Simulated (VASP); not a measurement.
# Cd2S (P1) in VASP: single point with PBE

Aim: the single point of Cd2S with PBE.

All numbers are computed with VASP 6.6.1; they aren't measurements. Logs are shortened: lines on timing, memory, paths and dates and some standing lists are left out, and cuts for length are marked.

**1. The cell of the first run**

The typed cell holds 3 atoms: a = 3.963 Å, b = 3.963 Å, c = 5.809 Å, α = 90.00°, β = 90.00°, γ = 120.00°.

**2. Single point, PBE**

The input, INCAR:

```
PREC = Accurate
ENCUT = 520
EDIFF = 1E-6
ISMEAR = 0
SIGMA = 0.1
LREAL = F
LASPH = T
NELM = 60
ALGO = Normal
ISIF = 2
LWAVE = F
LCHARG = T
GGA = PE
LELF = T
LVHAR = T
NBANDS = 22
```

The input, KPOINTS:

```
Automatic mesh
0
Gamma
  11 11 7
```

The input, POSCAR:

```
Cd2S
1.0
    3.9626700490      0.0000000000      0.0000000000
   -1.9813350245      3.4317729293      0.0000000000
    0.0000000000      0.0000000000      5.8091920000
Cd S
2 1
Direct
    0.3259980000      0.6588130000      0.9341010000
    0.6845870000      0.3509070000      0.5721140000
    0.3188960000      0.6570270000      0.3586720000
```

Potentials or basis: VASP PAW PBE potentials, release 64 (Cd, S).

Run with:

```sh
$ cat potpaw_PBE.64/Cd/POTCAR potpaw_PBE.64/S/POTCAR > POTCAR
$ mpirun -np 1 vasp_std > vasp.out
```

OUTCAR:

```text
PREC = Accurate
   ENCUT = 520
   EDIFF = 1E-6
   ISMEAR = 0
   LREAL = F
   LASPH = T
   NELM = 60
   ISIF = 2
   GGA = PE

 ion  position               nearest neighbor table
   1  0.326  0.659  0.934-   3 2.47   2 3.04   2 3.11   2 3.17
   2  0.685  0.351  0.572-   3 2.51   3 2.62   3 2.69   1 3.04   1 3.11   1 3.17
   3  0.319  0.657  0.359-   1 2.47   2 2.51   2 2.62   2 2.69

  LATTYP: Found a hexagonal cell.
 ALAT       =     3.9626700490
 C/A-ratio  =     1.4659792332

  Lattice vectors:

 A1 = (   3.9626700490,   0.0000000000,   0.0000000000)
 A2 = (  -1.9813350245,   3.4317729293,   0.0000000000)
 A3 = (   0.0000000000,   0.0000000000,   5.8091920000)

Analysis of symmetry for initial positions (statically):
=====================================================================
 Subroutine PRICEL returns:
 Original cell was already a primitive cell.

 Routine SETGRP: Setting up the symmetry group for a
 hexagonal supercell.

 Subroutine GETGRP returns: Found  1 space group operations
 (whereof  1 operations were pure point group operations)
 out of a pool of 24 trial point group operations.

The static configuration has the point symmetry C_1 .

Analysis of symmetry for dynamics (positions and initial velocities):
=====================================================================
 Subroutine PRICEL returns:
 Original cell was already a primitive cell.

 Routine SETGRP: Setting up the symmetry group for a
 hexagonal supercell.

 Subroutine GETGRP returns: Found  1 space group operations
 (whereof  1 operations were pure point group operations)
 out of a pool of 24 trial point group operations.

The dynamic configuration has the point symmetry C_1 .

 Subroutine INISYM returns: Found  1 space group operations
 (whereof  1 operations are pure point group operations),
 and found     1 'primitive' translations

----------------------------------------------------------------------------------------

                                     Primitive cell

  volume of cell :      78.9991

  direct lattice vectors                    reciprocal lattice vectors
     3.962670049  0.000000000  0.000000000     0.252355101  0.145697285  0.000000000
    -1.981335025  3.431772929  0.000000000     0.000000000  0.291394571  0.000000000
     0.000000000  0.000000000  5.809192000     0.000000000  0.000000000  0.172140979

  length of vectors
     3.962670049  3.962670049  5.809192000     0.291394571  0.291394571  0.172140979

  position of ions in fractional coordinates (direct lattice)
     0.325998000  0.658813000  0.934101000
     0.684587000  0.350907000  0.572114000
     0.318896000  0.657027000  0.358672000

  ion indices of the primitive-cell ions
   primitive index   ion index
                 1           1
                 2           2
                 3           3

----------------------------------------------------------------------------------------

 KPOINTS: Automatic mesh

Automatic generation of k-mesh.
 Grid dimensions read from file:
 generate k-points for:   11   11    7

 Generating k-lattice:

  Cartesian coordinates                     Fractional coordinates (reciprocal lattice)
     0.022941373  0.013245208  0.000000000     0.090909091 -0.000000000  0.000000000
     0.000000000  0.026490416  0.000000000     0.000000000  0.090909091  0.000000000
     0.000000000  0.000000000  0.024591568     0.000000000  0.000000000  0.142857143

  Length of vectors
     0.026490416  0.026490416  0.024591568

  Shift w.r.t. Gamma in fractional coordinates (k-lattice)
     0.000000000  0.000000000  0.000000000

 Subroutine IBZKPT returns following result:
 ===========================================

 Found    424 irreducible k-points:

 Following reciprocal coordinates:
            Coordinates               Weight
  0.000000  0.000000  0.000000      1.000000
  0.090909  0.000000  0.000000      2.000000
  0.000000  0.090909  0.000000      2.000000
 -0.090909  0.090909  0.000000      2.000000
  0.181818  0.000000  0.000000      2.000000
  0.000000  0.181818  0.000000      2.000000
[... 16 lines left out ...]
 -0.181818  0.272727  0.000000      2.000000
  0.090909  0.181818  0.000000      2.000000
 [... further k-points ...]
   k-points           NKPTS =    424   k-points in BZ     NKDIM =    424   number of bands    NBANDS=     22
   number of dos      NEDOS =    301   number of ions     NIONS =      3
   total plane-waves  NPLWV =  43200
   dimension x,y,z NGX =    30 NGY =   30 NGZ =   48
   dimension x,y,z NGXF=    60 NGYF=   60 NGZF=   96
   ions per type =               2   1
   NGX,Y,Z   is equivalent  to a cutoff of  12.59, 12.59, 13.74 a.u.
   NGXF,Y,Z  is equivalent  to a cutoff of  25.17, 25.17, 27.47 a.u.
 SYSTEM =  unknown system
   PREC   = accura    normal or accurate (medium, high low for compatibility)
   ISTART =      0    job   : 0-new  1-cont  2-samecut
   ICHARG =      2    charge: 1-file 2-atom 10-const
   ISPIN  =      1    spin polarized calculation?
   LNONCOLLINEAR =      F non collinear calculations
   LSORBIT =      F    spin-orbit coupling
   LASPH  =      T    aspherical Exc in radial PAW
   ENCUT  =  520.0 eV  38.22 Ry    6.18 a.u.   7.37  7.37 10.80*2*pi/ulx,y,z
   NELM   =     60;   NELMIN=  2; NELMDL= -5     # of ELM steps
   EDIFF  = 0.1E-05   stopping-criterion for ELM
   LREAL  =      F    real-space projection
   EDIFFG = 0.1E-04   stopping-criterion for IOM
   NSW    =      0    number of steps for IOM
   IBRION =     -1    ionic relax: 0-MD 1-quasi-New 2-CG
   NFREE  =      0    steps in history (QN), initial steepest desc. (CG)
   ISIF   =      2    stress and relaxation
   ISYM   =      2    0-nonsym 1-usesym 2-fastsym
   POTIM  = 0.5000    time-step for ionic-motion
   TEBEG  =    0.0;   TEEND  =   0.0 temperature during run
   PSTRESS=    0.0 pullay stress
   NELECT =      30.0000    total number of electrons
   NUPDOWN=      -1.0000    fix difference up-down
   EMIN   =  10.00;   EMAX   =-10.00  energy-range for DOS
   EFERMI =   0.00;   METHOD = LEGACY
   ISMEAR =     0;   SIGMA  =   0.10  broadening in eV -4-tet -1-fermi 0-gaus
   EFERMI_NEDOS =   21; number of points for ismear=-14 and -15
   IALGO  =     38    algorithm
   IMIX   =      4    mixing-type and parameters
     AMIX     =   0.40;   BMIX     =  1.00
     AMIX_MAG =   1.60;   BMIX_MAG =  1.00
  volume/ion in A,a.u.               =      26.33       177.70
  Fermi-wavevector in a.u.,A,eV,Ry     =   1.185517  2.240303 19.122322  1.405451
  Thomas-Fermi vector in A             =   2.321709
   LORBIT       =      0    0 simple, 1 ext, 2 COOP (PROOUT), +10 PAW based schemes
   GGA     = PE    functional components
   LHFCALC =     F    Hartree Fock is set to
   AEXX    =    0.0000 exact exchange contribution
   IVDW    =     0    specifies the selected vdW correction
   LEPSILON=     F    determine dielectric tensor
   LRPA    =     F    only Hartree local field effects (RPA)
 non-spin polarized calculation
 Gauss-broadening in eV      SIGMA  =   0.10
  energy-cutoff  :      520.00
  volume of cell :       79.00
 maximum number of plane-waves:      2157
 NGX is ok and might be reduce to    30

 number of electron      29.9999993 magnetization

 Free energy of the ion-electron system (eV)
  ---------------------------------------------------
  ext. energy  EPLUGINS =         0.00000000
  ---------------------------------------------------
  free energy    TOTEN  =        -6.20924721 eV

  energy without entropy =       -6.20918702  energy(sigma->0) =       -6.20921712

 E-fermi :   1.5669     XC(G=0):  -9.2949

 val. band max:        1.4042627094   @ k =  -0.2727  -0.3636   0.2857
 cond. band min:       1.7179984921   @ k =   0.4545   0.0909   0.1429
 fundamental gap:      0.3137357827
 Fermi energy:         1.5669430751

 k-point     1 :       0.0000    0.0000    0.0000
  band No.  band energies     occupation
      1     -11.3440      2.00000
      2      -7.0177      2.00000
      3      -6.9411      2.00000
      4      -6.8959      2.00000
      5      -6.8817      2.00000
      6      -6.8182      2.00000
[... 14 lines left out ...]
     21       9.7026      0.00000
     22      11.3546      0.00000

 k-point     2 :       0.0909    0.0000    0.0000
  band No.  band energies     occupation
      1     -11.3162      2.00000
      2      -7.0222      2.00000
      3      -6.9389      2.00000
      4      -6.8938      2.00000
      5      -6.8646      2.00000
      6      -6.7924      2.00000
[... 14 lines left out ...]
     21       9.6686      0.00000
     22      11.2444      0.00000

 k-point     3 :       0.0000    0.0909    0.0000
  band No.  band energies     occupation
      1     -11.3168      2.00000
      2      -7.0185      2.00000
      3      -6.9464      2.00000
      4      -6.8885      2.00000
      5      -6.8742      2.00000
      6      -6.8009      2.00000
[... 14 lines left out ...]
     21       9.6967      0.00000
     22      11.3903      0.00000

 k-point     4 :      -0.0909    0.0909    0.0000
  band No.  band energies     occupation
      1     -11.3164      2.00000
      2      -7.0195      2.00000
      3      -6.9441      2.00000
      4      -6.8893      2.00000
      5      -6.8727      2.00000
      6      -6.7968      2.00000
[... 14 lines left out ...]
     21       9.6753      0.00000
     22      11.3219      0.00000

 k-point     5 :       0.1818    0.0000    0.0000
  band No.  band energies     occupation
      1     -11.2412      2.00000
      2      -7.0295      2.00000
      3      -6.9370      2.00000
      4      -6.8874      2.00000
      5      -6.8194      2.00000
      6      -6.7613      2.00000
[... 417 lines left out ...]
 k-point    22 :      -0.2727    0.1818    0.0000
  band No.  band energies     occupation
      1     -11.1781      2.00000
      2      -7.0219      2.00000
      3      -6.9574      2.00000
      4      -6.8720      2.00000
      5      -6.8091      2.00000
      6      -6.7516      2.00000
[... 14 lines left out ...]
     21       9.3044      0.00000
     22      10.2714      0.00000

 k-point    23 :      -0.1818    0.2727    0.0000
  band No.  band energies     occupation
      1     -11.1797      2.00000
      2      -7.0326      2.00000
      3      -6.9550      2.00000
      4      -6.8848      2.00000
      5      -6.8064      2.00000
      6      -6.7533      2.00000
[... 14 lines left out ...]
     21       9.2973      0.00000
     22      10.3487      0.00000

 k-point    24 :       0.0909    0.1818    0.0000
  band No.  band energies     occupation
      1     -11.1800      2.00000
      2      -7.0292      2.00000
      3      -6.9575      2.00000
      4      -6.8768      2.00000
      5      -6.8083      2.00000
      6      -6.7514      2.00000
[... 14 lines left out ...]
     21       9.2945      0.00000
     22      10.3155      0.00000

 [... further k-points ...]
[... 5 lines left out ...]
  --------------------------------------------------------------------------------------
  -------------------------------------------------------------------------------------
  Total        0.4444852     -0.3164443      0.6429430      0.3618813     -0.2862682     -0.3050145
  in kB        9.0145835     -6.4177919     13.0394984      7.3392982     -5.8057930     -6.1859860
  external PRESSURE =       5.2120967 kB  Pullay stress =       0.0000000 kB

 VOLUME and BASIS-vectors are now :
 -----------------------------------------------------------------------------
  energy-cutoff  :      520.00
  volume of cell :       79.00
      direct lattice vectors                 reciprocal lattice vectors
     3.962670049  0.000000000  0.000000000     0.252355101  0.145697285  0.000000000
    -1.981335025  3.431772929  0.000000000     0.000000000  0.291394571  0.000000000
     0.000000000  0.000000000  5.809192000     0.000000000  0.000000000  0.172140979

 POSITION                                       TOTAL-FORCE (eV/Angst)
 -----------------------------------------------------------------------------------
     -0.01351      2.26090      5.42637         0.016989      0.006040     -0.301564
      2.01753      1.20423      3.32352        -0.360611     -0.333475      0.107569
     -0.03811      2.25477      2.08359         0.343622      0.327435      0.193995
 -----------------------------------------------------------------------------------
    total drift:                                0.000197      0.000014     -0.000531

  FREE ENERGIE OF THE ION-ELECTRON SYSTEM (eV)
  ---------------------------------------------------
  free  energy   TOTEN  =        -6.2092472132 eV

  energy  without entropy=       -6.2091870198  energy(sigma->0) =       -6.20921712
```

Wall time 7.8 min (1 thread of Intel Xeon 8259CL, shared host); peak memory 0.7 GiB.

What came out:

```
Free energy            : -6.2092 eV
Pressure               : 0.5 GPa
Largest force          : 0.513 eV/Å
Band gap on the k mesh : 0.31 eV (least direct gap 0.67 eV)
```

Forces on the atoms (eV/Å):
```
Cd   0.017  0.006 -0.302
Cd  -0.361 -0.333  0.108
S    0.344  0.327  0.194
```

Stress tensor (GPa, compression positive):
```
 0.90  0.73 -0.62
 0.73 -0.64 -0.58
-0.62 -0.58  1.30
```
